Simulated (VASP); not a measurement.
Wanted: the native input for a VASP 6.6.1 run.

| Property | Result |
| --- | --- |
| Task | relaxation of cell and atoms |
| Functional | LDA |
| Potentials or basis | VASP PAW LDA potentials, release 64 (Ba_sv, Pb_d) |
| Cutoff | 500 eV |
| k mesh | 7 × 7 × 7 |
| Occupations | fermi-dirac, width 0.05 eV |
| Spin | no spin polarisation |
| Dipole correction | no |
| Further INCAR settings | ALGO = Normal; EDIFF = 1e-07; IBRION = 2; EDIFFG = -0.01; NSW = 60; ISIF = 3 |

The structure of BaPb lies in POSCAR:

```
BaPb
1.0
    0.0000000000      3.6184900000      3.6184900000
    3.6184900000      0.0000000000      3.6184900000
    3.6184900000      3.6184900000      0.0000000000
Ba Pb
1 1
Direct
    0.0000000000      0.0000000000      0.0000000000
    0.5000000000      0.5000000000      0.5000000000
```

The input as run:

INCAR

```
PREC = Accurate
ENCUT = 500
EDIFF = 1E-7
ISMEAR = -1
SIGMA = 0.05
LREAL = False
LASPH = True
NELM = 120
ALGO = Normal
ISIF = 3
LWAVE = False
LCHARG = False
GGA = CA
IBRION = 2
NSW = 60
EDIFFG = -0.01
GGA_COMPAT = False
NELMIN = 4
```

KPOINTS

```
Automatic mesh
0
Gamma
  7 7 7
```

Potentials or basis: VASP PAW LDA potentials, release 64 (Ba_sv, Pb_d).

The run is started by

```bash
$ cat potpaw_LDA.64/Ba_sv/POTCAR potpaw_LDA.64/Pb_d/POTCAR > POTCAR
$ mpirun -np 1 vasp_std > vasp.out
```

Results of the run:

The relaxed volume is 42.87 Å³/atom and the relaxed cell is a = 4.949 Å, b = 4.949 Å, c = 4.949 Å, α = 60.00°, β = 60.00°, γ = 60.00°. The space group after relaxing (to 0.1 Å) is Fm-3m (No. 225) and the energy gained by relaxing is 31.6 meV/atom. The ionic steps are 3. The pressure after relaxing is 0.0 GPa. The band gap on the k mesh is zero (bands 12 and 13 overlap by 2.00 eV).

Caveat: spin-orbit coupling is left out, which moves the levels of the heavy elements.

Run time: 2.3 min on 1 thread of Intel Xeon 8481C, with other jobs on the host, peak memory 0.21 GiB.
